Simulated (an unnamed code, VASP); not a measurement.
# Two plane-wave programs on Al

Contents of INCAR:

```
SYSTEM = Al
ALGO = Normal
EDIFF = 1E-6
ENCUT = 520
GGA = PS
ISIF = 2
ISMEAR = 0
LASPH = .True.
LCHARG = .False.
LREAL = .False.
LWAVE = .False.
NBANDS = 10
NELM = 60
PREC = Accurate
SIGMA = 0.15
```

File KPOINTS:

```
k-points
0
Gamma
  18 18 10
  0 0 0
```

File POSCAR:

```
Al
1.0
    2.9530781191      0.0000000000      0.0000000000
   -1.4765390595      2.5574406705      0.0000000000
    0.0000000000      0.0000000000      4.8668500000
Al
2
Direct
    0.6666666667      0.3333333333      0.7500000000
    0.3333333333      0.6666666667      0.2500000000
```

Input for the unnamed code:

```yaml
crystal:
  lattice:
    - [2.9530781191, 0.0, 0.0]
    - [-1.4765390595, 2.5574406705, 0.0]
    - [0.0, 0.0, 4.86685]
  atoms:
    - { symbol: Al, position: [0.6666666667, 0.3333333333, 0.75] }
    - { symbol: Al, position: [0.3333333333, 0.6666666667, 0.25] }
basis:
  ecutwfc: 420
kpoints:
  mp_grid: { grid: [18, 18, 10] }
hamiltonian:
  xc: pbesol
scf:
  occupations: { method: gaussian, width: 0.15 }
output:
  forces: true
  stress: true
  eigenvalues: true
  write_density: true
  write_potential: true
  elf: true
  volumetric_format: npy
```

Change from the starting cell: strain +0.0500 x Voigt [1, 1, 0, 0, 0, 0], atoms carried along.

Alike in both runs: task single point; functional PBEsol; k mesh 18 × 18 × 10; occupations gaussian, width 0.15 eV; no spin polarisation.

|  | VASP | unnamed code |
| --- | --- | --- |
| version | VASP 6.6.1 | unnamed code |
| potentials or method | VASP PAW PBE potentials, release 64 (Al) | scalar-relativistic, plane waves, PAW |
| plane-wave cutoff (eV) | 520 | 420 |
| valence electrons in the cell | 6 | 6 |

```csv
,VASP,unnamed code,unnamed code less VASP
gap on the k mesh at the Fermi level (eV),none,none,-
pressure (GPa),-7.1,-7.2,-0.03
"traceless stress, the component that is largest in VASP (GPa)",-0.07,-0.07,+0.001
```

VASP's potentials were made for PBE, not for PBEsol. A gap of «none» marks a metal or a gap that the smearing closes. The functional is the same, so the differences come from potentials, cutoffs and numerics.

Time and hardware:

- unnamed code: 8 s of wall time on 1 thread of an Intel Xeon at 2.5 GHz (Skylake/Cascade Lake), started by `dft run input.yaml --threads 1 --pin off --max-ram 2560MiB --backend cpu --events-out ev --progress --plain --runs-dir out`.

Each run was timed once on a shared host, so it is rough. A run may also have computed things that aren't shown. The unnamed code was a development build. These times show the scale of the cost.
